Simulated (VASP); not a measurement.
Write the native input for VASP 6.6.1 that does the following.

* Task: single point
* Functional: PBE
* Dispersion: D3(BJ)
* Potentials or basis: VASP PAW PBE potentials, release 64 (Al, P)
* Cutoff: 400 eV
* k mesh: 9 × 9 × 1
* Occupations: gaussian, width 0.02 eV
* Spin: no spin polarisation
* Dipole correction: yes
* Further INCAR settings: ALGO = Normal; EDIFF = 1e-06; NBANDS = 11; NELMDL = -8

The structure of AlP lies in POSCAR:

```
AlP
1.0
    3.9340000000      0.0000000000      0.0000000000
   -1.9670000000      3.4069439385      0.0000000000
    0.0000000000      0.0000000000     28.0000000000
Al P
1 1
Direct
    0.3333333333      0.6666666667      0.5000000000
    0.6666666667      0.3333333333      0.5000000000
```

These files were run (other wordings do the same):

INCAR

```
PREC = Accurate
ENCUT = 400
EDIFF = 1E-6
ISMEAR = 0
SIGMA = 0.02
LREAL = F
LASPH = T
NELM = 120
ALGO = Normal
ISIF = 2
LWAVE = F
LCHARG = F
LDIPOL = T
IDIPOL = 3
DIPOL = 0.5 0.5 0.500
GGA = PE
IVDW = 12
NBANDS = 11
GGA_COMPAT = F
NELMDL = -8
```

KPOINTS

```
Automatic mesh
0
Gamma
  9 9 1
```

Potentials or basis: VASP PAW PBE potentials, release 64 (Al, P).

Run with:

```sh
$ cat potpaw_PBE.64/Al/POTCAR potpaw_PBE.64/P/POTCAR > POTCAR
$ mpirun -np 1 vasp_std > vasp.out
```

Results of the run:

| Property | Result |
| --- | --- |
| Band gap on the k mesh | 2.35 eV (least direct gap 2.66 eV) |
| Dispersion energy per atom | -0.125 eV |

Run time: 80 s on 1 thread of Intel(R) Xeon(R) Processor (Emerald Rapids), with other jobs on the host, peak memory 0.38 GiB.
